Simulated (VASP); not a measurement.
# Cr (Fd-3m) in VASP: a series of runs

The runs below take Cr through single point, with r2SCAN.

All numbers are computed with VASP 6.6.1; they aren't measurements. Logs are shortened: lines on timing, memory, paths and dates and some standing lists are left out, and cuts for length are marked.

### Step 1. The cell of the first run

Symmetry: Fd-3m, No. 227, cubic system. The conventional cell has a = 4.907 Å, b = 4.907 Å, c = 4.907 Å, α = 90.00°, β = 90.00°, γ = 90.00°. Within 2.8 Å of Cr (site symmetry -43m) lie 4 Cr at 2.12 Å.

This isn't the form of Cr at room conditions, which is bcc.

### Step 2. Single point, r2SCAN (14.77 Å³/atom)

Input file POSCAR:

```
Cr
1.0
    0.0000000000      2.4535628610      2.4535628610
    2.4535628610      0.0000000000      2.4535628610
    2.4535628610      2.4535628610      0.0000000000
Cr
2
Direct
    0.1250000000      0.1250000000      0.1250000000
    0.8750000000      0.8750000000      0.8750000000
```

Input file INCAR.step1:

```
SYSTEM = Cr
ALGO = Normal
EDIFF = 1E-5
ENCUT = 550
GGA = PE
GGA_COMPAT = .FALSE.
ISMEAR = -1
LASPH = .TRUE.
LCHARG = .FALSE.
LREAL = .FALSE.
LWAVE = .TRUE.
NBANDS = 19
NELM = 120
PREC = Accurate
SIGMA = 0.1
```

Input file INCAR.step2:

```
SYSTEM = Cr
ALGO = Normal
EDIFF = 1E-6
ENCUT = 550
GGA_COMPAT = .FALSE.
ISIF = 2
ISMEAR = -1
ISTART = 1
LASPH = .TRUE.
LCHARG = .FALSE.
LMIXTAU = .TRUE.
LREAL = .FALSE.
LWAVE = .FALSE.
METAGGA = R2SCAN
NBANDS = 19
NELM = 120
PREC = Accurate
SIGMA = 0.1
```

Input file KPOINTS:

```
k-points
0
G
  12 12 12
  0 0 0
```

Potentials or basis: VASP PAW PBE potentials, release 64 (Cr_pv).

Run with:

```console
> cat potpaw_PBE.64/Cr_pv/POTCAR > POTCAR
> cp INCAR.step1 INCAR
> mpirun -np 1 vasp_std > vasp.out
> cp INCAR.step2 INCAR
> mpirun -np 1 vasp_std > vasp.out
```

OUTCAR:

```text
SYSTEM = Cr
   EDIFF = 1E-6
   ENCUT = 550
   ISIF = 2
   ISMEAR = -1
   ISTART = 1
   LASPH = .TRUE.
   LREAL = .FALSE.
   METAGGA = R2SCAN
   NELM = 120
   PREC = Accurate

 ion  position               nearest neighbor table
   1  0.125  0.125  0.125-   2 2.12   2 2.12   2 2.12   2 2.12
   2  0.875  0.875  0.875-   1 2.12   1 2.12   1 2.12   1 2.12

  LATTYP: Found a face centered cubic cell.
 ALAT       =     4.9071257220

  Lattice vectors:

 A1 = (   0.0000000000,   2.4535628610,   2.4535628610)
 A2 = (   2.4535628610,   0.0000000000,   2.4535628610)
 A3 = (   2.4535628610,   2.4535628610,   0.0000000000)

Analysis of symmetry for initial positions (statically):
=====================================================================
 Subroutine PRICEL returns:
 Original cell was already a primitive cell.

 Routine SETGRP: Setting up the symmetry group for a
 face centered cubic supercell.

 Subroutine GETGRP returns: Found 48 space group operations
 (whereof 12 operations were pure point group operations)
 out of a pool of 48 trial point group operations.

The static configuration has the point symmetry D_3d.
 The point group associated with its full space group is O_h .

Analysis of symmetry for dynamics (positions and initial velocities):
=====================================================================
 Subroutine PRICEL returns:
 Original cell was already a primitive cell.

 Routine SETGRP: Setting up the symmetry group for a
 face centered cubic supercell.

 Subroutine GETGRP returns: Found 48 space group operations
 (whereof 12 operations were pure point group operations)
 out of a pool of 48 trial point group operations.

The dynamic configuration has the point symmetry D_3d.
 The point group associated with its full space group is O_h .

 Subroutine INISYM returns: Found 48 space group operations
 (whereof 12 operations are pure point group operations),
 and found     1 'primitive' translations

----------------------------------------------------------------------------------------

                                     Primitive cell

  volume of cell :      29.5408

  direct lattice vectors                    reciprocal lattice vectors
     0.000000000  2.453562861  2.453562861    -0.203785282  0.203785282  0.203785282
     2.453562861  0.000000000  2.453562861     0.203785282 -0.203785282  0.203785282
     2.453562861  2.453562861  0.000000000     0.203785282  0.203785282 -0.203785282

  length of vectors
     3.469861874  3.469861874  3.469861874     0.352966463  0.352966463  0.352966463

  position of ions in fractional coordinates (direct lattice)
     0.125000000  0.125000000  0.125000000
     0.875000000  0.875000000  0.875000000

  ion indices of the primitive-cell ions
   primitive index   ion index
                 1           1
                 2           2

----------------------------------------------------------------------------------------

 KPOINTS: k-points

Automatic generation of k-mesh.
 Grid dimensions read from file:
 generate k-points for:   12   12   12

 Generating k-lattice:

  Cartesian coordinates                     Fractional coordinates (reciprocal lattice)
    -0.016982107  0.016982107  0.016982107     0.083333333  0.000000000  0.000000000
     0.016982107 -0.016982107  0.016982107     0.000000000  0.083333333  0.000000000
     0.016982107  0.016982107 -0.016982107     0.000000000  0.000000000  0.083333333

  Length of vectors
     0.029413872  0.029413872  0.029413872

  Shift w.r.t. Gamma in fractional coordinates (k-lattice)
     0.000000000  0.000000000  0.000000000

 Subroutine IBZKPT returns following result:
 ===========================================

 Found     72 irreducible k-points:

 Following reciprocal coordinates:
            Coordinates               Weight
  0.000000  0.000000  0.000000      1.000000
  0.083333  0.000000  0.000000      8.000000
  0.166667  0.000000  0.000000      8.000000
  0.250000  0.000000  0.000000      8.000000
  0.333333  0.000000  0.000000      8.000000
  0.416667  0.000000  0.000000      8.000000
[... 16 lines left out ...]
  0.500000  0.166667  0.000000     24.000000
 -0.416667  0.166667  0.000000     24.000000
 [... further k-points ...]
   k-points           NKPTS =     72   k-points in BZ     NKDIM =     72   number of bands    NBANDS=     19
   number of dos      NEDOS =    301   number of ions     NIONS =      2
   total plane-waves  NPLWV =  21952
   dimension x,y,z NGX =    28 NGY =   28 NGZ =   28
   dimension x,y,z NGXF=    56 NGYF=   56 NGZF=   56
   ions per type =               2
   NGX,Y,Z   is equivalent  to a cutoff of  13.42, 13.42, 13.42 a.u.
   NGXF,Y,Z  is equivalent  to a cutoff of  26.83, 26.83, 26.83 a.u.
 SYSTEM =  Cr
   PREC   = accura    normal or accurate (medium, high low for compatibility)
   ISTART =      1    job   : 0-new  1-cont  2-samecut
   ICHARG =      0    charge: 1-file 2-atom 10-const
   ISPIN  =      1    spin polarized calculation?
   LNONCOLLINEAR =      F non collinear calculations
   LSORBIT =      F    spin-orbit coupling
   LASPH  =      T    aspherical Exc in radial PAW
   ENCUT  =  550.0 eV  40.42 Ry    6.36 a.u.   6.64  6.64  6.64*2*pi/ulx,y,z
   NELM   =    120;   NELMIN=  2; NELMDL=  0     # of ELM steps
   EDIFF  = 0.1E-05   stopping-criterion for ELM
   LREAL  =      F    real-space projection
   EDIFFG = 0.1E-04   stopping-criterion for IOM
   NSW    =      0    number of steps for IOM
   IBRION =     -1    ionic relax: 0-MD 1-quasi-New 2-CG
   NFREE  =      0    steps in history (QN), initial steepest desc. (CG)
   ISIF   =      2    stress and relaxation
   ISYM   =      2    0-nonsym 1-usesym 2-fastsym
   POTIM  = 0.5000    time-step for ionic-motion
   TEBEG  =    0.0;   TEEND  =   0.0 temperature during run
   PSTRESS=    0.0 pullay stress
   NELECT =      24.0000    total number of electrons
   NUPDOWN=      -1.0000    fix difference up-down
   EMIN   =  10.00;   EMAX   =-10.00  energy-range for DOS
   EFERMI =   0.00;   METHOD = LEGACY
   ISMEAR =    -1;   SIGMA  =   0.10  broadening in eV -4-tet -1-fermi 0-gaus
   EFERMI_NEDOS =   21; number of points for ismear=-14 and -15
   IALGO  =     38    algorithm
   IMIX   =      4    mixing-type and parameters
     AMIX     =   0.40;   BMIX     =  1.00
     AMIX_MAG =   1.60;   BMIX_MAG =  1.00
  volume/ion in A,a.u.               =      14.77        99.68
  Fermi-wavevector in a.u.,A,eV,Ry     =   1.527583  2.886713 31.749315  2.333509
  Thomas-Fermi vector in A             =   2.635459
   LORBIT       =      0    0 simple, 1 ext, 2 COOP (PROOUT), +10 PAW based schemes
   METAGGA = R2SCAN    functional components
   LHFCALC =     F    Hartree Fock is set to
   AEXX    =    0.0000 exact exchange contribution
   IVDW    =     0    specifies the selected vdW correction
   LEPSILON=     F    determine dielectric tensor
   LRPA    =     F    only Hartree local field effects (RPA)
 non-spin polarized calculation
  energy-cutoff  :      550.00
  volume of cell :       29.54
 maximum number of plane-waves:       893
   NGX = 13   NGY = 13   NGZ = 13

 number of electron      23.9999985 magnetization

 Free energy of the ion-electron system (eV)
  ---------------------------------------------------
  ext. energy  EPLUGINS =         0.00000000
  ---------------------------------------------------
  free energy    TOTEN  =       -24.87359501 eV

  energy without entropy =      -24.76083910  energy(sigma->0) =      -24.81721705

 E-fermi :   7.4944     XC(G=0): -12.8368

 val. band max:        7.4898025294   @ k =   0.5000   0.0000   0.0000
 cond. band min:       7.4964849881   @ k =  -0.2500   0.2500   0.0000
 fundamental gap:      0.0066824586
 Fermi energy:         7.4944097506

 k-point     1 :       0.0000    0.0000    0.0000
  band No.  band energies     occupation
      1     -36.8878      2.00000
      2     -36.8878      2.00000
      3     -36.8878      2.00000
      4     -35.7643      2.00000
      5     -35.7643      2.00000
      6     -35.7643      2.00000
[... 11 lines left out ...]
     18      12.2461      0.00000
     19      12.2683      0.00000

 k-point     2 :       0.0833    0.0000    0.0000
  band No.  band energies     occupation
      1     -36.8982      2.00000
      2     -36.8982      2.00000
      3     -36.8886      2.00000
      4     -35.7656      2.00000
      5     -35.7536      2.00000
      6     -35.7536      2.00000
[... 11 lines left out ...]
     18      12.2460      0.00000
     19      12.2692      0.00000

 k-point     3 :       0.1667    0.0000    0.0000
  band No.  band energies     occupation
      1     -36.9256      2.00000
      2     -36.9256      2.00000
      3     -36.8915      2.00000
      4     -35.7687      2.00000
      5     -35.7253      2.00000
      6     -35.7253      2.00000
[... 11 lines left out ...]
     18      12.2456      0.00000
     19      12.2707      0.00000

 k-point     4 :       0.2500    0.0000    0.0000
  band No.  band energies     occupation
      1     -36.9612      2.00000
      2     -36.9612      2.00000
      3     -36.8965      2.00000
      4     -35.7714      2.00000
      5     -35.6886      2.00000
      6     -35.6886      2.00000
[... 11 lines left out ...]
     18      12.2443      0.00000
     19      12.2708      0.00000

 k-point     5 :       0.3333    0.0000    0.0000
  band No.  band energies     occupation
      1     -36.9947      2.00000
      2     -36.9947      2.00000
      3     -36.9029      2.00000
      4     -35.7727      2.00000
      5     -35.6539      2.00000
      6     -35.6539      2.00000
[... 11 lines left out ...]
     18      12.2380      0.00000
     19      12.2672      0.00000
[... 334 lines left out ...]
      2     -37.0383      2.00000
      3     -36.7587      2.00000
      4     -35.9115      2.00000
      5     -35.6101      2.00000
      6     -35.6007      2.00000
[... 11 lines left out ...]
     18      12.2427      0.00000
     19      12.2722      0.00000

 k-point    22 :       0.4167    0.1667    0.0000
  band No.  band energies     occupation
      1     -37.0967      2.00000
      2     -37.0594      2.00000
      3     -36.7398      2.00000
      4     -35.9311      2.00000
      5     -35.5880      2.00000
      6     -35.5619      2.00000
[... 11 lines left out ...]
     18      12.2314      0.00000
     19      12.2669      0.00000

 k-point    23 :       0.5000    0.1667    0.0000
  band No.  band energies     occupation
      1     -37.1280      2.00000
      2     -37.0647      2.00000
      3     -36.7321      2.00000
      4     -35.9382      2.00000
      5     -35.5822      2.00000
      6     -35.5342      2.00000
[... 11 lines left out ...]
     18      12.1152      0.00000
     19      12.2592      0.00000

 k-point    24 :      -0.4167    0.1667    0.0000
  band No.  band energies     occupation
      1     -37.1397      2.00000
      2     -37.0530      2.00000
      3     -36.7391      2.00000
      4     -35.9301      2.00000
      5     -35.5939      2.00000
      6     -35.5240      2.00000
[... 11 lines left out ...]
     18      12.0492      0.00000
     19      12.2719      0.00000

 [... further k-points ...]
[... 5 lines left out ...]
  --------------------------------------------------------------------------------------
  -------------------------------------------------------------------------------------
  Total        2.2679264      2.2679264      2.2679264      0.0000000      0.0000000     -0.0000000
  in kB      123.0036439    123.0036439    123.0036439      0.0000000      0.0000000     -0.0000000
  external PRESSURE =     123.0036439 kB  Pullay stress =       0.0000000 kB

 VOLUME and BASIS-vectors are now :
 -----------------------------------------------------------------------------
  energy-cutoff  :      550.00
  volume of cell :       29.54
      direct lattice vectors                 reciprocal lattice vectors
     0.000000000  2.453562861  2.453562861    -0.203785282  0.203785282  0.203785282
     2.453562861  0.000000000  2.453562861     0.203785282 -0.203785282  0.203785282
     2.453562861  2.453562861  0.000000000     0.203785282  0.203785282 -0.203785282

 POSITION                                       TOTAL-FORCE (eV/Angst)
 -----------------------------------------------------------------------------------
      0.61339      0.61339      0.61339         0.000000      0.000000     -0.000000
      4.29374      4.29374      4.29374        -0.000000     -0.000000      0.000000
 -----------------------------------------------------------------------------------
    total drift:                                0.000000     -0.000000     -0.000000

  FREE ENERGIE OF THE ION-ELECTRON SYSTEM (eV)
  ---------------------------------------------------
  free  energy   TOTEN  =       -24.8735950061 eV

  energy  without entropy=      -24.7608390986  energy(sigma->0) =      -24.81721705
```

Wall time 2.7 min (1 thread of Intel Xeon Platinum 8375C at 2.90GHz (Ice Lake), shared host); peak memory 0.18 GiB.

Results:

| Quantity | Value |
| --- | --- |
| Free energy | -24.8736 eV |
| Pressure | 12.3 GPa |
| Band gap on the k mesh | zero (bands 12 and 13 overlap by 0.68 eV) |

Caveat: the cell stands under pressure; the PAW data sets were made with another functional, which shifts forces and pressure a little; the run has no spin polarisation. Spin polarisation is off, so any magnetic state and its effect on volume and gap are missing.

### Step 3. Single point, r2SCAN (15.41 Å³/atom)

This run uses another cell than the first one, of 15.41 Å³/atom.

Input file POSCAR:

```
Cr
1.0
    0.0000000000      2.4886184952      2.4886184952
    2.4886184952      0.0000000000      2.4886184952
    2.4886184952      2.4886184952      0.0000000000
Cr
2
Direct
    0.1250000000      0.1250000000      0.1250000000
    0.8750000000      0.8750000000      0.8750000000
```

Input file INCAR.step1:

```
SYSTEM = Cr
PREC = Accurate
ENCUT = 550
ISMEAR = -1
SIGMA = 0.1
LREAL = .False.
LASPH = .True.
NELM = 120
NBANDS = 19
GGA = PE
ALGO = Normal
EDIFF = 1E-5
LWAVE = .True.
LCHARG = .False.
GGA_COMPAT = .False.
```

Input file INCAR.step2:

```
SYSTEM = Cr
PREC = Accurate
ENCUT = 550
EDIFF = 1E-6
ISMEAR = -1
SIGMA = 0.1
LREAL = .False.
LASPH = .True.
NELM = 120
ALGO = Normal
ISIF = 2
LWAVE = .False.
LCHARG = .True.
METAGGA = R2SCAN
LMIXTAU = .True.
LELF = .True.
LVHAR = .True.
NBANDS = 19
ISTART = 1
GGA_COMPAT = .False.
```

Input file KPOINTS:

```
regular mesh
0
Gamma
  12 12 12
  0 0 0
```

Potentials or basis: VASP PAW PBE potentials, release 64 (Cr_pv).

Run with:

```console
> cat potpaw_PBE.64/Cr_pv/POTCAR > POTCAR
> cp INCAR.step1 INCAR
> mpirun -np 1 vasp_std > vasp.out
> cp INCAR.step2 INCAR
> mpirun -np 1 vasp_std > vasp.out
```

It took 2.8 min on 1 thread of Intel Xeon Platinum 8375C at 2.90GHz (Ice Lake), shared host; peak memory 0.18 GiB.

It converged, with:

```
Free energy            : -24.9478 eV
Pressure               : 6.3 GPa
Band gap on the k mesh : zero (bands 12 and 13 overlap by 0.62 eV)
```

Levels at points of the mesh, in eV from the Fermi level:
```
           k point  band 10  band 11  band 12  band 13  band 14  band 15
(0.00, 0.00, 0.00)    -1.26    -1.26    -1.26     1.23     1.23     1.23
(0.50, 0.00, 0.00)    -1.59    -1.28    -1.28    -0.06     2.16     2.16
(0.50, 0.50, 0.00)    -1.19    -0.03    -0.03     0.95     0.95     3.37
```

Caveat: the cell stands under pressure; the PAW data sets were made with another functional, which shifts forces and pressure a little; the run has no spin polarisation. Spin polarisation is off, so any magnetic state and its effect on volume and gap are missing.

The gap in the log of VASP goes by the Fermi energy; the results here count the filled bands.